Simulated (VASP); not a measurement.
Input of a VASP 6.6.1 run:

INCAR

```
SYSTEM = Si
ALGO = Normal ; EDIFF = 1E-7
EDIFFG = -0.002 ; ENCUT = 500
GGA = PE ; GGA_COMPAT = .False.
IBRION = 2 ; ISIF = 3
ISMEAR = 0 ; IVDW = 12
LASPH = .True. ; LCHARG = .False.
LREAL = .False. ; LWAVE = .False.
NELM = 120 ; NELMIN = 4
NSW = 100 ; PREC = Accurate
SIGMA = 0.02
```

KPOINTS

```
k-points
0
Gamma
  12 12 12
  0 0 0
```

The input POSCAR:

```
Si
1.0
    0.0000000000      2.7107384814      2.7107384814
    2.7107384814      0.0000000000      2.7107384814
    2.7107384814      2.7107384814      0.0000000000
Si
2
Direct
    0.0000000000      0.0000000000      0.0000000000
    0.2500000000      0.2500000000      0.2500000000
```

Potentials or basis: VASP PAW PBE potentials, release 64 (Si).

Launch:

```bash
$ cat potpaw_PBE.64/Si/POTCAR > POTCAR
$ mpirun -np 1 vasp_std > vasp.out
```

Question: Predict the band gap on the k mesh.

Answer: 0.56 eV (least direct gap 2.57 eV).

Question: Predict the space group after relaxing (to 0.1 Å).

Answer: Fd-3m (No. 227).

Question: What does it give for the relaxed cell?

Answer: a = 3.832 Å, b = 3.832 Å, c = 3.832 Å, α = 60.00°, β = 60.00°, γ = 60.00°.

Final structure:
```
CELL_PARAMETERS angstrom
0.00000 2.70987 2.70987
2.70987 0.00000 2.70987
2.70987 2.70987 0.00000
ATOMIC_POSITIONS crystal
Si 0.00000 0.00000 0.00000
Si 0.25000 0.25000 0.25000
```

A k mesh can miss the band edges.

Run time: the PBE+D3(BJ) cell relaxation behind this (2 atoms in its input) took 18 s (wall time) on one MPI rank of Intel Xeon 8481C. The host was shared with other jobs.
